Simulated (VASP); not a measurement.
# AlAs (F-43m) in VASP: a series of runs

The runs below take AlAs through vibrations by perturbation theory, with PBEsol.

All numbers are computed with VASP 6.6.1; they aren't measurements. Logs are shortened: lines on timing, memory, paths and dates and some standing lists are left out, and cuts for length are marked.

**1. The cell of the first run**

It takes space group F-43m (No. 216, cubic). Conventional cell: a = 5.712 Å, b = 5.712 Å, c = 5.712 Å, α = 90.00°, β = 90.00°, γ = 90.00°. Al (site symmetry -43m) has 4 As at 2.47 Å within 3.3 Å. As (site symmetry -43m) has 4 Al at 2.47 Å within 3.3 Å.

**2. Vibrations by perturbation theory, PBEsol (23.30 Å³/atom)**

INCAR

```
SYSTEM = AlAs
ALGO = Normal
EDIFF = 1E-8
ENCUT = 510
GGA = PS
GGA_COMPAT = .FALSE.
IBRION = 8
ISIF = 2
ISMEAR = 0
LASPH = .TRUE.
LCHARG = .FALSE.
LEPSILON = .TRUE.
LREAL = .FALSE.
LWAVE = .FALSE.
NBANDS = 16
NELM = 120
NSW = 1
PREC = Accurate
SIGMA = 0.01
```

KPOINTS

```
k-points
0
G
  8 8 8
  0 0 0
```

POSCAR

```
AlAs
1.0
    0.0000000000      2.8560888448      2.8560888448
    2.8560888448      0.0000000000      2.8560888448
    2.8560888448      2.8560888448      0.0000000000
Al As
1 1
Direct
    0.0000000000      0.0000000000      0.0000000000
    0.7500000000      0.7500000000      0.7500000000
```

Potentials or basis: VASP PAW PBE potentials, release 64 (Al, As_d).

Launch:

```sh
$ cat potpaw_PBE.64/Al/POTCAR potpaw_PBE.64/As_d/POTCAR > POTCAR
$ mpirun -np 1 vasp_std > vasp.out
```

OUTCAR:

```text
SYSTEM = AlAs
   EDIFF = 1E-8
   ENCUT = 510
   GGA = PS
   IBRION = 8
   ISIF = 2
   ISMEAR = 0
   LASPH = .TRUE.
   LEPSILON = .TRUE.
   LREAL = .FALSE.
   NELM = 120
   NSW = 1
   PREC = Accurate

 ion  position               nearest neighbor table
   1  0.000  0.000  0.000-   2 2.47   2 2.47   2 2.47   2 2.47
   2  0.750  0.750  0.750-   1 2.47   1 2.47   1 2.47   1 2.47

  LATTYP: Found a face centered cubic cell.
 ALAT       =     5.7121776896

  Lattice vectors:

 A1 = (   0.0000000000,   2.8560888448,   2.8560888448)
 A2 = (   2.8560888448,   0.0000000000,   2.8560888448)
 A3 = (   2.8560888448,   2.8560888448,   0.0000000000)

Analysis of symmetry for initial positions (statically):
=====================================================================
 Subroutine PRICEL returns:
 Original cell was already a primitive cell.

 Routine SETGRP: Setting up the symmetry group for a
 face centered cubic supercell.

 Subroutine GETGRP returns: Found 24 space group operations
 (whereof 24 operations were pure point group operations)
 out of a pool of 48 trial point group operations.

The static configuration has the point symmetry T_d .

Analysis of symmetry for dynamics (positions and initial velocities):
=====================================================================
 Subroutine PRICEL returns:
 Original cell was already a primitive cell.

 Routine SETGRP: Setting up the symmetry group for a
 face centered cubic supercell.

 Subroutine GETGRP returns: Found 24 space group operations
 (whereof 24 operations were pure point group operations)
 out of a pool of 48 trial point group operations.

The dynamic configuration has the point symmetry T_d .

 Subroutine INISYM returns: Found 24 space group operations
 (whereof 24 operations are pure point group operations),
 and found     1 'primitive' translations

----------------------------------------------------------------------------------------

                                     Primitive cell

  volume of cell :      46.5956

  direct lattice vectors                    reciprocal lattice vectors
     0.000000000  2.856088845  2.856088845    -0.175064582  0.175064582  0.175064582
     2.856088845  0.000000000  2.856088845     0.175064582 -0.175064582  0.175064582
     2.856088845  2.856088845  0.000000000     0.175064582  0.175064582 -0.175064582

  length of vectors
     4.039119580  4.039119580  4.039119580     0.303220751  0.303220751  0.303220751

  position of ions in fractional coordinates (direct lattice)
     0.000000000  0.000000000  0.000000000
     0.750000000  0.750000000  0.750000000

  ion indices of the primitive-cell ions
   primitive index   ion index
                 1           1
                 2           2

----------------------------------------------------------------------------------------

 KPOINTS: k-points

Automatic generation of k-mesh.
 Grid dimensions read from file:
 generate k-points for:    8    8    8

 Generating k-lattice:

  Cartesian coordinates                     Fractional coordinates (reciprocal lattice)
[... 606 lines left out ...]
  ---------------------------------------------------
  ---------------------------------------------------
  free energy    TOTEN  =        -1.29335906 eV

  energy without entropy =       -1.29335906

------------------------ aborting loop because EDIFF is reached ----------------------------------------

--------------------------------------- Ionic step        2  -------------------------------------------

------------------------ aborting loop because EDIFF is reached ----------------------------------------

--------------------------------------- Ionic step        3  -------------------------------------------

------------------------ aborting loop because EDIFF is reached ----------------------------------------

 PIEZOELECTRIC TENSOR FIELD DIRECTION 3  (e Angst)
 -----------------------------------------------------------------------------
    -0.00116  2.29418  0.00000           (  0.00000 -0.05862  0.00000)
     2.29418 -0.00116  0.00000           ( -0.05862  0.00000  0.00000)
     0.00000  0.00000  0.00082           (  0.00000  0.00000  0.00000)

 PIEZOELECTRIC TENSOR FIELD DIRECTION 3  (C/m^2)
 -----------------------------------------------------------------------------
    -0.00040  0.78885  0.00000
     0.78885 -0.00040  0.00000
     0.00000  0.00000  0.00028

--------------------------------------- Ionic step        4  -------------------------------------------

------------------------ aborting loop because EDIFF is reached ----------------------------------------

[... ionic steps 5 to 6 ...]

--------------------------------------- Ionic step        7  -------------------------------------------

 Free energy of the ion-electron system (eV)
  ---------------------------------------------------
  ---------------------------------------------------
  free energy    TOTEN  =        -0.11739563 eV

  energy without entropy =       -0.11739563

------------------------ aborting loop because EDIFF is reached ----------------------------------------

 INTERNAL STRAIN TENSOR  FOR ION    2  DIRECTION 1   (eV/Angst):
 -----------------------------------------------------------------------------
    -0.00912  0.00000  0.00000
     0.00000  0.00684  6.55602
     0.00000  6.55602  0.00684

 MACROSCOPIC STATIC DIELECTRIC TENSOR (including local field effects in DFT)
 ------------------------------------------------------
          10.243997     0.000000     0.000000
          -0.000000    10.243997     0.000000
          -0.000000    -0.000000    10.243997
 ------------------------------------------------------

 PIEZOELECTRIC TENSOR (including local field effects)  for field in x, y, z        (e  Angst)
          XX          YY          ZZ          XY          YZ          ZX
  --------------------------------------------------------------------------------
  x    -0.00000    -0.00000     0.00000     0.00000     2.30024     0.00000
  y     0.00000    -0.00000     0.00000     0.00000    -0.00000     2.30024
  z     0.00000    -0.00000    -0.00000     2.30024     0.00000    -0.00000

 PIEZOELECTRIC TENSOR (including local field effects)  for field in x, y, z        (C/m^2)
          XX          YY          ZZ          XY          YZ          ZX
  --------------------------------------------------------------------------------
  x    -0.00000    -0.00000     0.00000     0.00000     0.79093     0.00000
  y     0.00000    -0.00000     0.00000     0.00000    -0.00000     0.79093
  z     0.00000    -0.00000    -0.00000     0.79093     0.00000    -0.00000

 BORN EFFECTIVE CHARGES (including local field effects) (in |e|, cummulative output)
 ---------------------------------------------------------------------------------
 ion    1
    1     2.19402     0.00000    -0.00000
    2     0.00000     2.19402     0.00000
    3    -0.00000     0.00000     2.19402
 ion    2
    1    -2.19402     0.00000     0.00000
    2     0.00000    -2.19402    -0.00000
    3     0.00000    -0.00000    -2.19402

 INTERNAL STRAIN TENSOR FOR ION    2 for displacements in x,y,z  (eV/Angst):
          X           Y           Z          XY          YZ          ZX
  --------------------------------------------------------------------------------
  x     0.00000     0.00000     0.00000     0.00000     6.55602     0.00000
  y     0.00000     0.00000     0.00000     0.00000     0.00000     6.55602
  z     0.00000     0.00000     0.00000     6.55602     0.00000     0.00000

 SECOND DERIVATIVES (NOT SYMMETRIZED)
 ------------------------------------
               1X          1Y          1Z          2X          2Y          2Z
  1X    -8.670151    0.000000    0.000000    8.670151    0.000000    0.000000
  1Y     0.000000   -8.670151    0.000000    0.000000    8.670151    0.000000
  1Z     0.000000    0.000000   -8.670151    0.000000    0.000000    8.670151
  2X     8.654282    0.000000    0.000000   -8.654282    0.000000    0.000000
  2Y     0.000000    8.654282    0.000000    0.000000   -8.654282    0.000000
  2Z     0.000000    0.000000    8.654282    0.000000    0.000000   -8.654282

 Eigenvectors and eigenvalues of the dynamical matrix
 ----------------------------------------------------

   1 f  =   10.332814 THz    64.922985 2PiTHz  344.665573 cm-1    42.733065 meV
             X         Y         Z           dx          dy          dz
      0.000000  0.000000  0.000000     0.857663   -0.000000    0.000000
      4.284133  4.284133  4.284133    -0.514213    0.000000    0.000000
[... 21 lines left out ...]
   6 f/i=    0.004174 THz     0.026226 2PiTHz    0.139230 cm-1     0.017262 meV
             X         Y         Z           dx          dy          dz
      0.000000  0.000000  0.000000     0.118175   -0.403071   -0.296621
      4.284133  4.284133  4.284133     0.197105   -0.672287   -0.494737

--------------------------------------------------------------------------------------------------------

 MACROSCOPIC STATIC DIELECTRIC TENSOR IONIC CONTRIBUTION
 ------------------------------------------------------
           2.158097    -0.000000    -0.000000
          -0.000000     2.158097     0.000000
          -0.000000     0.000000     2.158097
 ------------------------------------------------------

 ELASTIC MODULI CONTR FROM IONIC RELAXATION (kBar)
 Direction    XX          YY          ZZ          XY          YZ          ZX
 --------------------------------------------------------------------------------
 XX          -0.0000     -0.0000      0.0000     -0.0000      0.0000     -0.0000
 YY          -0.0000     -0.0000     -0.0000     -0.0000     -0.0000     -0.0000
 ZZ           0.0000     -0.0000     -0.0000      0.0000     -0.0000     -0.0000
 XY          -0.0000     -0.0000      0.0000   -168.2712      0.0000      0.0000
 YZ           0.0000     -0.0000     -0.0000      0.0000   -168.2712      0.0000
 ZX          -0.0000     -0.0000     -0.0000      0.0000      0.0000   -168.2712
 --------------------------------------------------------------------------------

 PIEZOELECTRIC TENSOR IONIC CONTR  for field in x, y, z        (C/m^2)
          XX          YY          ZZ          XY          YZ          ZX
  --------------------------------------------------------------------------------
  x     0.00000    -0.00000    -0.00000     0.00000    -0.56704     0.00000
  y    -0.00000    -0.00000    -0.00000    -0.00000     0.00000    -0.56704
  z    -0.00000    -0.00000     0.00000    -0.56704     0.00000    -0.00000
```

Wall time 15 min (1 thread of Intel Xeon Platinum 8259CL at 2.50GHz (Skylake/Cascade Lake), shared host); peak memory 0.32 GiB.

Results:

| Quantity | Value |
| --- | --- |
| Electronic dielectric tensor (diagonal) | 10.24 |
| Born charges (mean of the diagonal) | Al +2.19; As -2.19 e |
| Highest phonon frequency at Γ, LO-TO splitting left out | 345 cm⁻¹ |

Phonon frequencies in cm⁻¹ (negative: imaginary):
```
              q point        frequencies
(0.000, 0.000, 0.000)  0 0 0 345 345 345
```

Electronic dielectric tensor:
```
10.24  0.00  0.00
 0.00 10.24  0.00
 0.00  0.00 10.24
```

Born effective charge tensors (e):
atom 1, Al
```
2.19 0.00 0.00
0.00 2.19 0.00
0.00 0.00 2.19
```
atom 2, As
```
-2.19  0.00  0.00
 0.00 -2.19  0.00
 0.00  0.00 -2.19
```

Caveat: the cell stands under pressure or tension, which shifts response properties; the PAW data sets were made with another functional, which shifts forces and pressure a little.

[end of part 1 of 2]
